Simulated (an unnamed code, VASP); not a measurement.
**One calculation of Ga4As3N, two programs**

```
Ga As N
1.0
     3.64035    0.00000    0.00000
     0.00000    3.64035    0.00000
     0.00000    0.00000   10.98886
Ga As N
4 3 1
Direct
  0.00000 0.00000 0.17691
  0.50000 0.50000 0.50000
  0.00000 0.00000 0.82309
  0.50000 0.50000 0.00000
  0.50000 0.50000 0.23318
  0.00000 0.00000 0.50000
  0.50000 0.50000 0.76682
  0.00000 0.00000 0.00000
```

Alike in both runs: task relaxation of cell and atoms; functional PBE; k mesh 10 × 10 × 4; occupations gaussian, width 0.1 eV; no spin polarisation.

|  | VASP | unnamed code |
| --- | --- | --- |
| version | VASP 6.6.1 | unnamed code |
| potentials or method | VASP PAW PBE potentials, release 64 (Ga_d, As, N) | scalar-relativistic, plane waves, PAW |
| plane-wave cutoff (eV) | 600 | 420 |
| valence electrons in the cell | 72 | 102 |

The unnamed code gave:

```
gap on the k mesh at the Fermi level, each at its own relaxed structure (eV)  : none
relaxed volume (Å³/atom)                                                      : 18.11
relaxed length of the cell vector where the two differ most in proportion (Å) : 10.859
```

**Question.** What did VASP give for the same quantities?

**Answer.** gap on the k mesh at the Fermi level, each at its own relaxed structure (eV): none; relaxed volume (Å³/atom): 18.15; relaxed length of the cell vector where the two differ most in proportion (Å): 10.870.

A gap of «none» marks a metal or a gap that the smearing closes. VASP's potentials hold 72 valence electrons a cell and the unnamed code's 102, so a difference there can come from the potentials and not from the codes.

Run times:

|  | VASP | unnamed code |
| --- | --- | --- |
| wall time | not given | 157 s |
| run on | 1 core | 1 thread |
| processor | Intel Xeon Platinum 8488C (Sapphire Rapids) | Intel Xeon Platinum 8488C (Sapphire Rapids) |
| launch command | `mpirun -np 1 vasp_std > vasp.out` | `dft run input.yaml --threads 1 --pin off --max-ram 2560MiB --backend cpu --events-out ev --progress --plain --runs-dir out` |

Each time is that of a single run on a shared host, so it is rough. The unnamed code's time covers its whole relaxation, of 7 steps. The unnamed code was a development build.
